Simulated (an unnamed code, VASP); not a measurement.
**Two plane-wave programs on Ga2BAs3**

```
Ga B As
1.0
    -1.90306    1.90306    8.31388
     1.90306   -1.90306    8.31388
     1.90306    1.90306   -8.31388
Ga B As
2 1 3
Direct
  0.65966 0.65966 0.00000
  0.34034 0.34034 0.00000
  0.00000 0.00000 0.00000
  0.43203 0.93203 0.50000
  0.06797 0.56797 0.50000
  0.75000 0.25000 0.50000
```

Alike in both runs: functional PBE; k mesh 6 × 6 × 6; occupations gaussian, width 0.1 eV; no spin polarisation.

The unnamed code relaxed the structure, and its values are those at the end. VASP's run is a single point on that final structure, the one shown.

|  | VASP | unnamed code |
| --- | --- | --- |
| version | VASP 6.6.1 | unnamed code |
| potentials or method | VASP PAW PBE potentials, release 64 (Ga_d, B, As) | scalar-relativistic, plane waves, PAW |
| plane-wave cutoff (eV) | 520 | 420 |
| valence electrons in the cell | 44 | 74 |

```tsv
	VASP	unnamed code	unnamed code less VASP
gap on the k mesh at the Fermi level (eV)	0.47	0.47	-0.001
least direct gap on the mesh (eV)	0.47	0.47	-0.001
pressure (GPa)	0.4	0.2	-0.22
rms of the force components (eV/Å)	0.005	0.003	-0.0020
```

VASP's potentials hold 44 valence electrons a cell and the unnamed code's 74, so a difference there can come from the potentials and not from the codes.

Cost of the runs:

- unnamed code: 47 s of wall time on 1 thread of an Intel Xeon 6975P-C (Granite Rapids), started by `dft run input.yaml --threads 1 --pin off --max-ram 2560MiB --backend cpu --events-out ev --progress --plain --runs-dir out`.

Each time is that of a single run on a shared host, so it is rough. The unnamed code's time covers its whole relaxation, of 5 steps. The unnamed code was a development build.
